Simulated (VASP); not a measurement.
Runs of VASP 6.6.1 on Fe. The structure is that of space group Im-3m (No. 229), or close to it. The cells are those of the table. 

```tsv
spin	cell	k mesh	smearing	gap on the mesh (eV)	pressure (GPa)
collinear, ferromagnetic start	a = 2.485 Å, angles 109.5°, 1 atom	8 × 8 × 8	fermi-dirac 0.1 eV	none	-0.1
off	a = 2.364 Å, angles 109.5°, 1 atom	16 × 16 × 16	gaussian 1 eV	none	9.5
off	a = 2.364 Å, angles 109.5°, 1 atom	16 × 16 × 16	fermi-dirac 1 eV	none	35.3
off	a = 2.364 Å, angles 109.5°, 1 atom	16 × 16 × 16	methfessel-paxton 0.01 eV	none	(a)
```

Alike in all rows: task single point; level r2SCAN; potentials or basis VASP PAW PBE potentials, release 64 (Fe); cutoff (eV) 660.

Q: Fill in the values left out.

A: (a) -0.2.

Caveats: some runs use coarse meshes; the PAW data sets were made with another functional, which shifts forces and pressure a little; the cell stands under pressure (at least some runs); so wide a smearing shifts energies and pressures (at least some runs).

A gap of «none» marks levels without a gap at the run's occupations.

Time and hardware: 4 timed runs behind this (r2SCAN single point) took 30 to 84 s of wall time each, on one MPI rank of AMD EPYC (Zen 3) or Intel Xeon 8481C. Launch command: `mpirun -np 1 vasp_std > vasp.out`. The hosts were shared with other jobs.
